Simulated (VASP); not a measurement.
Set up this calculation in VASP 6.6.1, as the native input.

```yaml
Task: single point
Functional: PBEsol
Dispersion: D3(BJ)
Potentials_or_basis: VASP PAW PBE potentials, release 64 (Mo_sv, S)
Cutoff: 500 eV
k_mesh: 12 × 12 × 2
Occupations: fermi-dirac, width 0.05 eV
Spin: no spin polarisation
Dipole_correction: no
Further_INCAR_settings: ALGO = Normal; EDIFF = 1e-06; NBANDS = 20
```

The structure of MoS2 lies in POSCAR:

```
MoS2
1.0
    3.1166350438     -0.0000028256      0.0000000000
   -1.5583150749      2.6990865351      0.0000000000
    0.0000000000      0.0000000000     17.3225044282
Mo S
1 2
Direct
    0.0000000000      0.0000000000      0.0000000000
    0.3333333333      0.6666666667      0.0902922745
    0.3333333333      0.6666666667      0.9097077255
```

The input as run:

INCAR

```
SYSTEM = MoS2
ALGO = Normal ; EDIFF = 1E-6
ENCUT = 500 ; GGA = PS
GGA_COMPAT = .False. ; ISIF = 2
ISMEAR = -1 ; IVDW = 12
LASPH = .True. ; LCHARG = .False.
LREAL = .False. ; LWAVE = .False.
NBANDS = 20 ; NELM = 120
PREC = Accurate ; SIGMA = 0.05
```

KPOINTS

```
k-points
0
Gamma
  12 12 2
  0 0 0
```

Potentials or basis: VASP PAW PBE potentials, release 64 (Mo_sv, S).

Run with:

```sh
$ cat potpaw_PBE.64/Mo_sv/POTCAR potpaw_PBE.64/S/POTCAR > POTCAR
$ mpirun -np 1 vasp_std > vasp.out
```

Results of the run:

```yaml
Band_gap_on_the_k_mesh: 1.90 eV
Dispersion_energy_per_atom: -0.251 eV
```

Caveat: there is no dipole correction, which matters where the two faces differ.

Run time: 2.5 min on 1 thread of Intel(R) Xeon(R) Processor (Emerald Rapids) (shared host), peak memory 0.31 GiB.
